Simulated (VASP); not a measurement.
# In: single point with r2SCAN

Crystal: In.

```
In
1.0
    -3.36668    2.99900    1.53304
     2.99900   -3.36668    1.53304
     3.02535    3.02535   -2.20643
In
2
Direct
  0.99140 0.00860 0.00000
  0.75860 0.24140 0.50000
```

```yaml
Program: VASP 6.6.1
Task: single point
Functional: r2SCAN
Potentials_or_basis: VASP PAW PBE potentials, release 64 (In_d)
Cutoff: 520 eV
k_mesh: 11 × 11 × 8
Occupations: fermi-dirac, width 0.1 eV
Spin: no spin polarisation
Dipole_correction: no
Further_INCAR_settings: ALGO = Normal; EDIFF = 1e-06; NBANDS = 20; ISYM = 0
```

The pressure is 0.0 GPa and the band gap on the k mesh is zero (bands 13 and 14 overlap by 6.39 eV).

Forces on the atoms (eV/Å):
```
In  -0.002  0.002  0.000
In   0.002 -0.002  0.000
```

Levels at points of the mesh, in eV from the Fermi level:
```
           k point  band 10  band 11  band 12  band 13  band 14  band 15  band 16  band 17
(0.00, 0.00, 0.00)   -14.78    -9.91    -1.73    -1.43     0.82     4.86     8.57     8.63
(0.00, 0.00, 0.50)   -14.88    -7.05    -7.05     1.54     1.54     2.46     2.46    10.12
```

Wall time 47 min on 1 thread of AMD EPYC 7R43 64-Core Processor (Zen 3), on a shared host, peak memory 0.49 GiB.

Caveat: the PAW data sets were made with another functional, which shifts forces and pressure a little; spin-orbit coupling is left out, which moves the levels of the heavy elements.
